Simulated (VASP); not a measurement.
# SrTe (Pm-3m) in VASP: further runs

Aim: see how the results for SrTe move with the level of theory and the settings. Levels: PBE, HSE06. Tasks: single point.

Everything below comes from runs of VASP 6.6.1. Logs are shortened: lines on timing, memory, paths and dates and some standing lists are left out, and cuts for length are marked.

## (1) The cell of the first run

The structure is cubic, space group Pm-3m (No. 221). The conventional cell has a = 4.079 Å, b = 4.079 Å, c = 4.079 Å, α = 90.00°, β = 90.00°, γ = 90.00°. Sr (site symmetry m-3m) has 8 Te at 3.53 Å and 6 Sr at 4.08 Å within 4.6 Å. Te (site symmetry m-3m) has 8 Sr at 3.53 Å and 6 Te at 4.08 Å within 4.6 Å.

## (2) Single point, PBE

The input, INCAR:

```
ALGO = Normal ; EDIFF = 1E-6
ENCUT = 500 ; GGA = PE
GGA_COMPAT = False ; ISIF = 2
ISMEAR = 0 ; LASPH = True
LCHARG = False ; LREAL = False
LWAVE = False ; NBANDS = 15
NELM = 120 ; PREC = Accurate
SIGMA = 0.5
```

The input, KPOINTS:

```
k-points
0
Gamma
  4 4 4
```

The input, POSCAR:

```
SrTe
1.0
    4.0789690153      0.0000000000      0.0000000000
    0.0000000000      4.0789690153      0.0000000000
    0.0000000000      0.0000000000      4.0789690153
Sr Te
1 1
Direct
    0.0000000000      0.0000000000      0.0000000000
    0.5000000000      0.5000000000      0.5000000000
```

Potentials or basis: VASP PAW PBE potentials, release 64 (Sr_sv, Te).

The run is started by

```sh
$ cat potpaw_PBE.64/Sr_sv/POTCAR potpaw_PBE.64/Te/POTCAR > POTCAR
$ mpirun -np 1 vasp_std > vasp.out
```

OUTCAR:

```text
EDIFF = 1E-6
   ENCUT = 500
   GGA = PE
   ISIF = 2
   ISMEAR = 0
   LASPH = True
   LREAL = False
   NELM = 120
   PREC = Accurate

 ion  position               nearest neighbor table
   1  0.000  0.000  0.000-   2 3.53   2 3.53   2 3.53   2 3.53   2 3.53   2 3.53   2 3.53   2 3.53

   2  0.500  0.500  0.500-   1 3.53   1 3.53   1 3.53   1 3.53   1 3.53   1 3.53   1 3.53   1 3.53

  LATTYP: Found a simple cubic cell.
 ALAT       =     4.0789690153

  Lattice vectors:

 A1 = (   4.0789690153,   0.0000000000,   0.0000000000)
 A2 = (   0.0000000000,   4.0789690153,   0.0000000000)
 A3 = (   0.0000000000,   0.0000000000,   4.0789690153)

Analysis of symmetry for initial positions (statically):
=====================================================================
 Subroutine PRICEL returns:
 Original cell was already a primitive cell.

 Routine SETGRP: Setting up the symmetry group for a
 simple cubic supercell.

 Subroutine GETGRP returns: Found 48 space group operations
 (whereof 48 operations were pure point group operations)
 out of a pool of 48 trial point group operations.

The static configuration has the point symmetry O_h .

Analysis of symmetry for dynamics (positions and initial velocities):
=====================================================================
 Subroutine PRICEL returns:
 Original cell was already a primitive cell.

 Routine SETGRP: Setting up the symmetry group for a
 simple cubic supercell.

 Subroutine GETGRP returns: Found 48 space group operations
 (whereof 48 operations were pure point group operations)
 out of a pool of 48 trial point group operations.

The dynamic configuration has the point symmetry O_h .

 Subroutine INISYM returns: Found 48 space group operations
 (whereof 48 operations are pure point group operations),
 and found     1 'primitive' translations

----------------------------------------------------------------------------------------

                                     Primitive cell

  volume of cell :      67.8658

  direct lattice vectors                    reciprocal lattice vectors
     4.078969015  0.000000000  0.000000000     0.245159989  0.000000000  0.000000000
     0.000000000  4.078969015  0.000000000     0.000000000  0.245159989  0.000000000
     0.000000000  0.000000000  4.078969015     0.000000000  0.000000000  0.245159989

  length of vectors
     4.078969015  4.078969015  4.078969015     0.245159989  0.245159989  0.245159989

  position of ions in fractional coordinates (direct lattice)
     0.000000000  0.000000000  0.000000000
     0.500000000  0.500000000  0.500000000

  ion indices of the primitive-cell ions
   primitive index   ion index
                 1           1
                 2           2

----------------------------------------------------------------------------------------

 KPOINTS: k-points

Automatic generation of k-mesh.
 Grid dimensions read from file:
 generate k-points for:    4    4    4

 Generating k-lattice:

  Cartesian coordinates                     Fractional coordinates (reciprocal lattice)
     0.061289997  0.000000000  0.000000000     0.250000000  0.000000000  0.000000000
     0.000000000  0.061289997  0.000000000     0.000000000  0.250000000  0.000000000
     0.000000000  0.000000000  0.061289997     0.000000000  0.000000000  0.250000000

  Length of vectors
     0.061289997  0.061289997  0.061289997

  Shift w.r.t. Gamma in fractional coordinates (k-lattice)
     0.000000000  0.000000000  0.000000000

 Subroutine IBZKPT returns following result:
 ===========================================

 Found     10 irreducible k-points:

 Following reciprocal coordinates:
            Coordinates               Weight
  0.000000  0.000000  0.000000      1.000000
  0.250000  0.000000  0.000000      6.000000
  0.500000  0.000000  0.000000      3.000000
  0.250000  0.250000  0.000000     12.000000
  0.500000  0.250000  0.000000     12.000000
  0.500000  0.500000  0.000000      3.000000
  0.250000  0.250000  0.250000      8.000000
  0.500000  0.250000  0.250000     12.000000
  0.500000  0.500000  0.250000      6.000000
  0.500000  0.500000  0.500000      1.000000
   k-points           NKPTS =     10   k-points in BZ     NKDIM =     10   number of bands    NBANDS=     15
   number of dos      NEDOS =    301   number of ions     NIONS =      2
   total plane-waves  NPLWV =  27000
   dimension x,y,z NGX =    30 NGY =   30 NGZ =   30
   dimension x,y,z NGXF=    60 NGYF=   60 NGZF=   60
   ions per type =               1   1
   NGX,Y,Z   is equivalent  to a cutoff of  12.23, 12.23, 12.23 a.u.
   NGXF,Y,Z  is equivalent  to a cutoff of  24.45, 24.45, 24.45 a.u.
 SYSTEM =  unknown system
   PREC   = accura    normal or accurate (medium, high low for compatibility)
   ISTART =      0    job   : 0-new  1-cont  2-samecut
   ICHARG =      2    charge: 1-file 2-atom 10-const
   ISPIN  =      1    spin polarized calculation?
   LNONCOLLINEAR =      F non collinear calculations
   LSORBIT =      F    spin-orbit coupling
   LASPH  =      T    aspherical Exc in radial PAW
   ENCUT  =  500.0 eV  36.75 Ry    6.06 a.u.   7.44  7.44  7.44*2*pi/ulx,y,z
   NELM   =    120;   NELMIN=  2; NELMDL= -5     # of ELM steps
   EDIFF  = 0.1E-05   stopping-criterion for ELM
   LREAL  =      F    real-space projection
   EDIFFG = 0.1E-04   stopping-criterion for IOM
   NSW    =      0    number of steps for IOM
   IBRION =     -1    ionic relax: 0-MD 1-quasi-New 2-CG
   NFREE  =      0    steps in history (QN), initial steepest desc. (CG)
   ISIF   =      2    stress and relaxation
   ISYM   =      2    0-nonsym 1-usesym 2-fastsym
   POTIM  = 0.5000    time-step for ionic-motion
   TEBEG  =    0.0;   TEEND  =   0.0 temperature during run
   PSTRESS=    0.0 pullay stress
   NELECT =      16.0000    total number of electrons
   NUPDOWN=      -1.0000    fix difference up-down
   EMIN   =  10.00;   EMAX   =-10.00  energy-range for DOS
   EFERMI =   0.00;   METHOD = LEGACY
   ISMEAR =     0;   SIGMA  =   0.50  broadening in eV -4-tet -1-fermi 0-gaus
   EFERMI_NEDOS =   21; number of points for ismear=-14 and -15
   IALGO  =     38    algorithm
   IMIX   =      4    mixing-type and parameters
     AMIX     =   0.40;   BMIX     =  1.00
     AMIX_MAG =   1.60;   BMIX_MAG =  1.00
  volume/ion in A,a.u.               =      33.93       228.99
  Fermi-wavevector in a.u.,A,eV,Ry     =   1.011341  1.911158 13.916192  1.022811
  Thomas-Fermi vector in A             =   2.144385
   LORBIT       =      0    0 simple, 1 ext, 2 COOP (PROOUT), +10 PAW based schemes
   GGA     = PE    functional components
   LHFCALC =     F    Hartree Fock is set to
   AEXX    =    0.0000 exact exchange contribution
   IVDW    =     0    specifies the selected vdW correction
   LEPSILON=     F    determine dielectric tensor
   LRPA    =     F    only Hartree local field effects (RPA)
 non-spin polarized calculation
 Gauss-broadening in eV      SIGMA  =   0.50
  energy-cutoff  :      500.00
  volume of cell :       67.87
 maximum number of plane-waves:      1750
 NGX is ok and might be reduce to    30
   NGX = 15   NGY = 15   NGZ = 15

 number of electron      16.0000000 magnetization

 Free energy of the ion-electron system (eV)
  ---------------------------------------------------
  ext. energy  EPLUGINS =         0.00000000
  ---------------------------------------------------
  free energy    TOTEN  =        -7.73235474 eV

  energy without entropy =       -7.70298970  energy(sigma->0) =       -7.71767222

 E-fermi :   4.8287     XC(G=0):  -8.9681

 val. band max:        4.5797631164   @ k =   0.5000   0.5000   0.0000
 cond. band min:       5.0384650926   @ k =   0.5000   0.5000   0.0000
 fundamental gap:      0.4587019762
 Fermi energy:         4.8286694456

 k-point     1 :       0.0000    0.0000    0.0000
  band No.  band energies     occupation
      1     -31.4346      2.00000
      2     -13.3636      2.00000
      3     -13.3636      2.00000
      4     -13.3636      2.00000
      5      -6.4955      2.00000
      6       3.8538      1.99417
      7       3.8538      1.99417
      8       3.8538      1.99417
      9       5.4774      0.06652
     10       5.4774      0.06652
     11       6.3065      0.00003
     12       9.2159      0.00000
     13       9.2159      0.00000
     14       9.2159      0.00000
     15      13.0260      0.00000

 k-point     2 :       0.2500    0.0000    0.0000
  band No.  band energies     occupation
      1     -31.4300      2.00000
      2     -13.4667      2.00000
      3     -13.3537      2.00000
      4     -13.3537      2.00000
      5      -6.1793      2.00000
      6       1.5885      2.00000
      7       3.7385      1.99795
      8       3.7385      1.99795
      9       5.8508      0.00384
     10       6.7984      0.00000
     11       8.5089      0.00000
     12       9.3773      0.00000
     13       9.4683      0.00000
     14       9.4683      0.00000
     15      10.9547      0.00000

 k-point     3 :       0.5000    0.0000    0.0000
  band No.  band energies     occupation
      1     -31.4255      2.00000
      2     -13.5660      2.00000
      3     -13.3438      2.00000
      4     -13.3438      2.00000
      5      -5.8091      2.00000
      6       0.2852      2.00000
      7       3.6168      1.99939
      8       3.6168      1.99939
      9       6.4019      0.00001
     10       8.7458      0.00000
     11       9.5060      0.00000
     12       9.5597      0.00000
     13       9.7239      0.00000
     14      10.2756      0.00000
     15      10.2756      0.00000

 k-point     4 :       0.2500    0.2500    0.0000
  band No.  band energies     occupation
      1     -31.4255      2.00000
      2     -13.4575      2.00000
      3     -13.4409      2.00000
      4     -13.3450      2.00000
      5      -5.9622      2.00000
      6       1.6637      2.00000
      7       2.3041      2.00000
      8       3.8771      1.99288
      9       6.4244      0.00001
     10       7.5211      0.00000
     11       8.1167      0.00000
     12       8.3026      0.00000
     13       9.8999      0.00000
     14      10.5372      0.00000
     15      11.7298      0.00000

 k-point     5 :       0.5000    0.2500    0.0000
  band No.  band energies     occupation
      1     -31.4210      2.00000
      2     -13.5418      2.00000
      3     -13.4317      2.00000
      4     -13.3362      2.00000
      5      -5.7188      2.00000
      6       0.8322      2.00000
      7       2.4390      2.00000
      8       4.0082      1.97969
      9       6.1568      0.00017
     10       7.9636      0.00000
     11       8.3044      0.00000
     12       8.9039      0.00000
     13       9.0329      0.00000
     14      10.5888      0.00000
     15      11.1919      0.00000

 k-point     6 :       0.5000    0.5000    0.0000
  band No.  band energies     occupation
      1     -31.4166      2.00000
      2     -13.5173      2.00000
      3     -13.5173      2.00000
      4     -13.3285      2.00000
      5      -5.6205      2.00000
      6       1.5949      2.00000
      7       1.5949      2.00000
      8       4.5798      1.51858
      9       5.0385      0.55292
     10       7.4353      0.00000
     11       7.6392      0.00000
     12       7.6392      0.00000
     13      10.6913      0.00000
     14      10.7295      0.00000
     15      12.2169      0.00000

 k-point     7 :       0.2500    0.2500    0.2500
  band No.  band energies     occupation
      1     -31.4211      2.00000
      2     -13.4472      2.00000
      3     -13.4285      2.00000
      4     -13.4285      2.00000
      5      -5.7753      2.00000
      6       2.1070      2.00000
      7       2.2563      2.00000
      8       2.2563      2.00000
      9       7.2115      0.00000
     10       7.2115      0.00000
     11       8.1386      0.00000
     12       9.2082      0.00000
     13       9.5795      0.00000
     14       9.5795      0.00000
     15      13.0812      0.00000

 k-point     8 :       0.5000    0.2500    0.2500
  band No.  band energies     occupation
      1     -31.4167      2.00000
      2     -13.5221      2.00000
      3     -13.4244      2.00000
      4     -13.4160      2.00000
      5      -5.5649      2.00000
      6       1.1300      2.00000
      7       2.1972      2.00000
      8       2.8026      2.00000
      9       6.7411      0.00000
     10       6.9362      0.00000
     11       7.7422      0.00000
     12      10.2346      0.00000
     13      10.6171      0.00000
     14      10.7482      0.00000
     15      10.9683      0.00000

 k-point     9 :       0.5000    0.5000    0.2500
  band No.  band energies     occupation
      1     -31.4124      2.00000
      2     -13.5023      2.00000
      3     -13.5023      2.00000
      4     -13.4087      2.00000
      5      -5.3922      2.00000
      6       1.4423      2.00000
      7       1.4423      2.00000
      8       2.5284      2.00000
      9       6.0957      0.00034
     10       7.7233      0.00000
     11       7.7233      0.00000
     12       9.7919      0.00000
     13      10.7539      0.00000
     14      10.8634      0.00000
     15      11.7327      0.00000

 k-point    10 :       0.5000    0.5000    0.5000
  band No.  band energies     occupation
      1     -31.4081      2.00000
      2     -13.4871      2.00000
      3     -13.4871      2.00000
      4     -13.4871      2.00000
      5      -5.1241      2.00000
      6       1.2906      2.00000
      7       1.2906      2.00000
      8       1.2906      2.00000
      9       7.9281      0.00000
     10       7.9281      0.00000
     11       7.9281      0.00000
     12      10.8187      0.00000
     13      10.8187      0.00000
     14      11.0268      0.00000
     15      11.0268      0.00000

------------------------ aborting loop because EDIFF is reached ----------------------------------------

  FORCE on cell =-STRESS in cart. coord.  units (eV):
  Direction    XX          YY          ZZ          XY          YZ          ZX
  --------------------------------------------------------------------------------------
  -------------------------------------------------------------------------------------
  Total        0.1904520      0.1904520      0.1904520     -0.0000000     -0.0000000      0.0000000
  in kB        4.4961935      4.4961935      4.4961935     -0.0000000     -0.0000000      0.0000000
  external PRESSURE =       4.4961935 kB  Pullay stress =       0.0000000 kB

 VOLUME and BASIS-vectors are now :
 -----------------------------------------------------------------------------
  energy-cutoff  :      500.00
  volume of cell :       67.87
      direct lattice vectors                 reciprocal lattice vectors
     4.078969015  0.000000000  0.000000000     0.245159989  0.000000000  0.000000000
     0.000000000  4.078969015  0.000000000     0.000000000  0.245159989  0.000000000
     0.000000000  0.000000000  4.078969015     0.000000000  0.000000000  0.245159989

 POSITION                                       TOTAL-FORCE (eV/Angst)
 -----------------------------------------------------------------------------------
      0.00000      0.00000      0.00000         0.000000      0.000000      0.000000
      2.03948      2.03948      2.03948         0.000000      0.000000      0.000000
 -----------------------------------------------------------------------------------
    total drift:                                0.000000     -0.000000     -0.000000

  FREE ENERGIE OF THE ION-ELECTRON SYSTEM (eV)
  ---------------------------------------------------
  free  energy   TOTEN  =        -7.7323547421 eV

  energy  without entropy=       -7.7029897025  energy(sigma->0) =       -7.71767222
```

It took 20 s on 1 thread of Intel Xeon 8259CL, shared host; peak memory 0.17 GiB.

What came out:

| Property | Result |
| --- | --- |
| Free energy | -7.7324 eV |
| Pressure | 0.4 GPa |
| Band gap on the k mesh | 0.46 eV |

Caveat: so wide a smearing shifts energies and pressures; the structure was generated, so it needn't be the stable form of SrTe; semilocal functionals underestimate gaps, and a narrow one can read as zero; spin-orbit coupling is left out, which moves the levels of the heavy elements.

(Part 1 of 3 ends here.)
